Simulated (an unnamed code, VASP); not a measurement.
**One calculation of AlCr2C, two programs**

INCAR

```
SYSTEM = AlCr2C
PREC = Accurate ; ENCUT = 600
EDIFF = 1E-6 ; ISMEAR = 0
SIGMA = 0.1 ; LREAL = .FALSE.
LASPH = .TRUE. ; NELM = 100
ALGO = Normal ; ISIF = 3
LWAVE = .FALSE. ; LCHARG = .FALSE.
GGA = PE ; IBRION = 2
NSW = 90 ; EDIFFG = -0.04
```

The input KPOINTS:

```
Automatic mesh
0
G
  4 4 6
  0 0 0
```

Contents of POSCAR:

```
AlCr2C
1.0
    3.8112776865      0.0000000000      0.0000000000
    0.0000000000      3.8112776865      0.0000000000
    0.0000000000      0.0000000000      3.5529629558
Al Cr C
1 2 1
Direct
    0.5000000000      0.5000000000      0.0000000000
    0.5000000000      0.0000000000      0.5000000000
    0.0000000000      0.5000000000      0.5000000000
    0.0000000000      0.0000000000      0.5000000000
```

Input for the unnamed code:

```yaml
crystal:
  lattice:
    - [3.8112776865, 0.0, 0.0]
    - [0.0, 3.8112776865, 0.0]
    - [0.0, 0.0, 3.5529629558]
  atoms:
    - { symbol: Al, position: [0.5, 0.5, 0.0] }
    - { symbol: Cr, position: [0.5, 0.0, 0.5] }
    - { symbol: Cr, position: [0.0, 0.5, 0.5] }
    - { symbol: C, position: [0.0, 0.0, 0.5] }
basis:
  ecutwfc: 420
kpoints:
  mp_grid: { grid: [4, 4, 6] }
hamiltonian:
  xc: pbe
scf:
  occupations: { method: gaussian, width: 0.1 }
  lower_state_search: "off"
output:
  forces: true
  stress: true
  eigenvalues: true
relax:
  adjacent_minimum: "off"
  f_tol: 0.04
  max_steps: 70
  cell: { stress_tol: 0.4 }
```

Alike in both runs: task relaxation of cell and atoms; functional PBE; k mesh 4 × 4 × 6; occupations gaussian, width 0.1 eV; no spin polarisation.

|  | VASP | unnamed code |
| --- | --- | --- |
| version | VASP 6.6.1 | unnamed code |
| potentials or method | VASP PAW PBE potentials, release 64 (Al, Cr_pv, C) | scalar-relativistic, plane waves, PAW |
| plane-wave cutoff (eV) | 600 | 420 |
| valence electrons in the cell | 31 | 35 |

```csv
,VASP,unnamed code,unnamed code less VASP
"gap on the k mesh at the Fermi level, each at its own relaxed structure (eV)",none,none,-
relaxed volume (Å³/atom),12.92,12.91,-0.017
relaxed length of the cell vector where the two differ most in proportion (Å),3.816,3.814,-0.0019
```

A gap of «none» marks a metal or a gap that the smearing closes. VASP's potentials hold 31 valence electrons a cell and the unnamed code's 35, so a difference there can come from the potentials and not from the codes.

The k mesh is coarse, so the values compare programs but aren't converged.

How long it took:

- unnamed code: 11 s of wall time on 1 thread of an Intel Xeon at 2.5 GHz (Skylake/Cascade Lake), started by `dft run input.yaml --threads 1 --pin off --max-ram 2560MiB --backend cpu --events-out ev --progress --plain --runs-dir out`.

Each time is that of a single run on a host shared with other jobs, which can slow it. The unnamed code's time covers its whole relaxation, of 3 steps. The unnamed code was a development build. These times show the scale of the cost.
